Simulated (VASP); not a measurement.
Set up this calculation in VASP 6.6.1, as the native input.

```
Task                   : single point
Functional             : PBEsol
Potentials or basis    : VASP PAW PBE potentials, release 64 (Er)
Cutoff                 : 600 eV
k mesh                 : 12 × 12 × 12
Occupations            : fermi-dirac, width 0.05 eV
Spin                   : no spin polarisation
Dipole correction      : no
Further INCAR settings : ALGO = Normal; EDIFF = 1e-06; NBANDS = 17
```

The structure of Er lies in POSCAR:

```
Er
1.0
   -1.8361554116      1.8361554116      1.8361554116
    1.8361554116     -1.8361554116      1.8361554116
    1.8361554116      1.8361554116     -1.8361554116
Er
1
Direct
    0.0000000000      0.0000000000      0.0000000000
```

This isn't the form of Er at room conditions, which is hcp.

The input as run:

INCAR

```
SYSTEM = Er
ALGO = Normal
EDIFF = 1E-6
ENCUT = 600
GGA = PS
GGA_COMPAT = .FALSE.
ISIF = 2
ISMEAR = -1
LASPH = .TRUE.
LCHARG = .FALSE.
LMAXMIX = 6
LREAL = .FALSE.
LWAVE = .FALSE.
NBANDS = 17
NELM = 200
PREC = Accurate
SIGMA = 0.05
```

KPOINTS

```
k-points
0
G
  12 12 12
  0 0 0
```

Potentials or basis: VASP PAW PBE potentials, release 64 (Er).

Launch:

```console
$ cat potpaw_PBE.64/Er/POTCAR > POTCAR
$ mpirun -np 1 vasp_std > vasp.out
```

Results of the run:

- Pressure: 6.6 GPa
- Band gap on the k mesh: zero (bands 11 and 12 overlap by 0.08 eV)

Caveat: the cell stands under pressure; the PAW data sets were made with another functional, which shifts forces and pressure a little; spin-orbit coupling is left out, which moves the levels of the heavy elements; semilocal functionals describe open f shells poorly, which spoils levels, moments and volumes.

Wall time 39 s on 1 thread of Intel Xeon 8481C (shared host), peak memory 0.2 GiB.
